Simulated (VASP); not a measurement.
# Si16O (a cell with a defect) in VASP: single point with PBE

Aim: the single point of Si16O (a cell with a defect) with PBE.

Program: VASP 6.6.1. These are calculated values, not measurements. Logs are shortened: lines on timing, memory, paths and dates and some standing lists are left out, and cuts for length are marked.

**1. The cell of the first run**

The cell holds a defect, 17 atoms: a = 7.679 Å, b = 7.679 Å, c = 7.679 Å, α = 60.00°, β = 60.00°, γ = 60.00°.

**2. Single point, PBE, collinear spin, ferromagnetic start**

INCAR reads:

```
SYSTEM = Si16O
PREC = Accurate
ENCUT = 520
EDIFF = 1E-6
ISMEAR = -1
SIGMA = 0.02
LREAL = Auto
LASPH = .True.
NELM = 150
ALGO = Normal
ISIF = 2
LWAVE = .False.
LCHARG = .False.
ISPIN = 2
MAGMOM = 0 0 0 0 0 0 0 0 0 0 0 0 0 0 0 0 1
LORBIT = 11
GGA = PE
NBANDS = 53
```

KPOINTS reads:

```
regular mesh
0
Gamma
  2 2 2
  0 0 0
```

POSCAR reads:

```
Si16O
1.0
    0.0000000000      5.4300000000      5.4300000000
    5.4300000000      0.0000000000      5.4300000000
    5.4300000000      5.4300000000      0.0000000000
Si O
16 1
Direct
   -0.0184177085      0.0420179017     -0.0049898554
    0.1569061661      0.1074133873      0.1280300219
    0.0116562741     -0.0050724482      0.4985001615
    0.1213554166      0.1335133757      0.6239825490
   -0.0193398264      0.4807172046     -0.0047300710
    0.1332760937      0.6344213373      0.0986315587
    0.0092401355      0.5095456554      0.4719289491
    0.1212264783      0.6211624295      0.6244570668
    0.5133434565      0.0134134350     -0.0401603078
    0.6077763288      0.1073390240      0.1279744135
    0.4950426280     -0.0049293315      0.4984104175
    0.6379363457      0.1376033374      0.5866764717
    0.5434900697      0.4807639682     -0.0048939765
    0.6073090090      0.6569824782      0.1284782529
    0.4948791466      0.5112479575      0.4989006169
    0.6330868480      0.6213291438      0.6243070383
    0.8261466385      0.3258064441      1.0219673930
```

Potentials or basis: VASP PAW PBE potentials, release 64 (Si, O).

Started as:

```
cat potpaw_PBE.64/Si/POTCAR potpaw_PBE.64/O/POTCAR > POTCAR
mpirun -np 1 vasp_std > vasp.out
```

OUTCAR:

```text
SYSTEM = Si16O
   PREC = Accurate
   ENCUT = 520
   EDIFF = 1E-6
   ISMEAR = -1
   LREAL = Auto
   LASPH = .True.
   NELM = 150
   ISIF = 2
   ISPIN = 2
   LORBIT = 11
   GGA = PE

 ion  position               nearest neighbor table
   1  0.982  0.042  0.995-  17 1.95   4 2.34   2 2.38  10 2.38   6 2.56
   2  0.157  0.107  0.128-   9 2.26   3 2.33   5 2.38   1 2.38  17 2.52
   3  0.012  0.995  0.499-   2 2.33   8 2.35   4 2.35  12 2.36
   4  0.121  0.134  0.624-   1 2.34  11 2.35   3 2.35   7 2.36
   5  0.981  0.481  0.995-  17 1.95   8 2.34   2 2.38  14 2.38   6 2.58
   6  0.133  0.634  0.099-   7 2.34   1 2.56   5 2.58  13 2.58
   7  0.009  0.510  0.472-   6 2.34   4 2.36   8 2.37  16 2.37
   8  0.121  0.621  0.624-   5 2.34  15 2.35   3 2.35   7 2.37
   9  0.513  0.013  0.960-   2 2.26  10 2.26  14 2.26  12 2.34
  10  0.608  0.107  0.128-   9 2.26  11 2.33  13 2.38   1 2.38  17 2.52
  11  0.495  0.995  0.498-  10 2.33   4 2.35  16 2.35  12 2.36
  12  0.638  0.138  0.587-   9 2.34  11 2.36  15 2.36   3 2.36
  13  0.543  0.481  0.995-  17 1.95  16 2.34  10 2.38  14 2.38   6 2.58
  14  0.607  0.657  0.128-   9 2.26  15 2.33   5 2.38  13 2.38  17 2.53
  15  0.495  0.511  0.499-  14 2.33   8 2.35  16 2.35  12 2.36
  16  0.633  0.621  0.624-  13 2.34  15 2.35  11 2.35   7 2.37
  17  0.826  0.326  0.022-  13 1.95   5 1.95   1 1.95   2 2.52  10 2.52  14 2.53

  LATTYP: Found a face centered cubic cell.
 ALAT       =    10.8600000000

  Lattice vectors:

 A1 = (   0.0000000000,   5.4300000000,   5.4300000000)
 A2 = (   5.4300000000,   0.0000000000,   5.4300000000)
 A3 = (   5.4300000000,   5.4300000000,   0.0000000000)

Analysis of symmetry for initial positions (statically):
=====================================================================
 Subroutine PRICEL returns:
 Original cell was already a primitive cell.

 Routine SETGRP: Setting up the symmetry group for a
 face centered cubic supercell.

 Subroutine GETGRP returns: Found  1 space group operations
 (whereof  1 operations were pure point group operations)
 out of a pool of 48 trial point group operations.

The static configuration has the point symmetry C_1 .

Analysis of symmetry for dynamics (positions and initial velocities):
=====================================================================
 Subroutine PRICEL returns:
 Original cell was already a primitive cell.

 Routine SETGRP: Setting up the symmetry group for a
 face centered cubic supercell.

 Subroutine GETGRP returns: Found  1 space group operations
 (whereof  1 operations were pure point group operations)
 out of a pool of 48 trial point group operations.

The dynamic configuration has the point symmetry C_1 .

[... 171 lines left out ...]
  free energy    TOTEN  =       -90.49834453 eV

  energy without entropy =      -90.49779016  energy(sigma->0) =      -90.49806734

 E-fermi :   6.3058     XC(G=0):  -9.5543

 val. band max:        6.2039843113   @ k =   0.0000   0.0000   0.5000
 cond. band min:       6.4094404998   @ k =   0.0000   0.0000   0.0000
 fundamental gap:      0.2054561884
 Fermi energy:         6.3058262137

 spin component 1

 k-point     1 :       0.0000    0.0000    0.0000
  band No.  band energies     occupation
      1     -13.9143      1.00000
      2      -5.7396      1.00000
      3      -4.1851      1.00000
      4      -4.1826      1.00000
      5      -3.7731      1.00000
      6      -3.1920      1.00000
[... 389 lines left out ...]
     46      10.3335      0.00000
     47      10.3713      0.00000
 Fermi energy:         6.3058262137

 spin component 2

 k-point     1 :       0.0000    0.0000    0.0000
  band No.  band energies     occupation
      1     -13.9144      1.00000
      2      -5.7396      1.00000
      3      -4.1851      1.00000
      4      -4.1826      1.00000
      5      -3.7731      1.00000
      6      -3.1920      1.00000
[... 389 lines left out ...]
     46      10.3335      0.00000
     47      10.3713      0.00000
 [bands above 47 left out]

------------------------ aborting loop because EDIFF is reached ----------------------------------------

  FORCE on cell =-STRESS in cart. coord.  units (eV):
  Direction    XX          YY          ZZ          XY          YZ          ZX
  --------------------------------------------------------------------------------------
  -------------------------------------------------------------------------------------
  Total        6.5511618      6.5928289      6.5915283      0.4057816     -0.4171892     -0.4130245
  in kB       32.7792810     32.9877658     32.9812583      2.0303619     -2.0874409     -2.0666025
  external PRESSURE =      32.9161017 kB  Pullay stress =       0.0000000 kB

 VOLUME and BASIS-vectors are now :
 -----------------------------------------------------------------------------
  energy-cutoff  :      520.00
  volume of cell :      320.21
      direct lattice vectors                 reciprocal lattice vectors
     0.000000000  5.430000000  5.430000000    -0.092081031  0.092081031  0.092081031
     5.430000000  0.000000000  5.430000000     0.092081031 -0.092081031  0.092081031
     5.430000000  5.430000000  0.000000000     0.092081031  0.092081031 -0.092081031

 POSITION                                       TOTAL-FORCE (eV/Angst)
 -----------------------------------------------------------------------------------
      5.63106     10.73290      5.55815         0.047030      0.001891     -0.008717
      1.27846      1.54720      1.43526         0.017061     -0.025783     -0.015390
      8.10931      2.77015      5.46575        -0.001519      0.002135     -0.000093
      4.11320      4.04719      1.38394        -0.002389     -0.007774      0.001652
      8.01461     10.72930      7.93528         0.022548      0.023968     -0.024025
      3.98048      1.25926      4.16860         0.000911      0.048788     -0.034593
[... 9 lines left out ...]
      6.76380      6.82765      6.81148        -0.005686      0.008995      0.009679
      1.88841      4.60526      6.25511        -0.055449     -0.066133      0.063063
 -----------------------------------------------------------------------------------
    total drift:                               -0.004543     -0.004275      0.005095

  FREE ENERGIE OF THE ION-ELECTRON SYSTEM (eV)
  ---------------------------------------------------
  free  energy   TOTEN  =       -90.4983445291 eV

  energy  without entropy=      -90.4977901587  energy(sigma->0) =      -90.49806734

 total charge

# of ion       s       p       d       tot
------------------------------------------
    1        0.738   0.879   0.000   1.617
    2        0.768   0.936   0.000   1.705
    3        0.740   0.958   0.000   1.698
    4        0.744   0.957   0.000   1.700
    5        0.738   0.879   0.000   1.617
    6        0.810   0.804   0.000   1.614
[... 9 lines left out ...]
   16        0.744   0.956   0.000   1.700
   17        1.601   3.406   0.000   5.007
--------------------------------------------------
tot         13.618  18.313   0.000  31.930

 magnetization (x)

# of ion       s       p       d       tot
------------------------------------------
    1        0.000   0.000   0.000   0.000
    2        0.000   0.000   0.000   0.000
    3       -0.000  -0.000   0.000  -0.000
    4        0.000  -0.000   0.000  -0.000
    5        0.000   0.000   0.000   0.000
    6       -0.000  -0.000   0.000  -0.000
[... 9 lines left out ...]
   16        0.000  -0.000   0.000  -0.000
   17       -0.000  -0.000   0.000  -0.000
--------------------------------------------------
tot          0.000  -0.000   0.000  -0.000
```

OSZICAR:

```text
N       E                     dE             d eps       ncg     rms          rms(c)
DAV:   1     0.191304943796E+03    0.19130E+03   -0.26985E+04  1696   0.109E+03
DAV:   2    -0.719107938991E+02   -0.26322E+03   -0.24689E+03  2050   0.175E+02
DAV:   3    -0.921974061435E+02   -0.20287E+02   -0.19910E+02  2182   0.448E+01
DAV:   4    -0.926186633703E+02   -0.42126E+00   -0.42007E+00  2120   0.756E+00
DAV:   5    -0.926276533519E+02   -0.89900E-02   -0.89851E-02  2174   0.108E+00    0.162E+01
DAV:   6    -0.907204228310E+02    0.19072E+01   -0.63822E+00  2504   0.134E+01    0.940E+00
DAV:   7    -0.905765628981E+02    0.14386E+00   -0.25260E+00  1908   0.549E+00    0.488E+00
DAV:   8    -0.905430142210E+02    0.33549E-01   -0.11749E+00  2200   0.427E+00    0.220E+00
DAV:   9    -0.904914691873E+02    0.51545E-01   -0.17410E-01  2571   0.214E+00    0.844E-01
DAV:  10    -0.904958148012E+02   -0.43456E-02   -0.14707E-01  2104   0.139E+00    0.417E-01
DAV:  11    -0.904976625918E+02   -0.18478E-02   -0.12113E-02  2024   0.464E-01    0.289E-01
DAV:  12    -0.904980687237E+02   -0.40613E-03   -0.45221E-03  2168   0.257E-01    0.105E-01
DAV:  13    -0.904982786649E+02   -0.20994E-03   -0.53674E-04  2000   0.875E-02    0.450E-02
DAV:  14    -0.904983308483E+02   -0.52183E-04   -0.61824E-05  2024   0.295E-02    0.166E-02
DAV:  15    -0.904983424593E+02   -0.11611E-04   -0.16813E-05  2019   0.158E-02    0.848E-03
DAV:  16    -0.904983436740E+02   -0.12147E-05   -0.28905E-06  2008   0.873E-03    0.366E-03
DAV:  17    -0.904983445291E+02   -0.85514E-06   -0.42633E-06  1960   0.760E-03
   1 F= -.90498345E+02 E0= -.90498067E+02  d E =-.554370E-03  mag=     0.0000
```

It took 11 min on 1 thread of Oxide Virtual Turin-like, shared host; peak memory 0.68 GiB.

Results:

- Free energy: -90.4983 eV
- Pressure: 3.3 GPa
- Largest force: 0.107 eV/Å
- Band gap on the k mesh: zero (filled and empty bands overlap)
- Net moment: 0.00 μB per cell
- Valence electrons inside the program's atomic spheres: Si 1.62, 1.71, 1.70, 1.61, 1.69, 1.76 (each value once); O 5.01

Forces on the atoms (eV/Å):
```
Si   0.047  0.002 -0.009
Si   0.017 -0.026 -0.015
Si  -0.002  0.002  0.000
Si  -0.002 -0.008  0.002
Si   0.023  0.024 -0.024
Si   0.001  0.049 -0.035
Si   0.006 -0.003  0.001
Si  -0.005 -0.015 -0.003
Si  -0.014 -0.007  0.012
Si   0.018  0.010  0.035
Si  -0.005  0.001 -0.003
Si  -0.011 -0.008  0.010
Si   0.025  0.027 -0.031
Si  -0.038  0.010 -0.018
Si   0.001 -0.002  0.006
Si  -0.006  0.009  0.010
O   -0.055 -0.066  0.063
```

Stress tensor (GPa, compression positive):
```
 3.28  0.20 -0.21
 0.20  3.30 -0.21
-0.21 -0.21  3.30
```

Caveat: the k points lie up to 0.50 Å⁻¹ apart.

The gap in the log of VASP goes by the Fermi energy; the results here count the filled bands.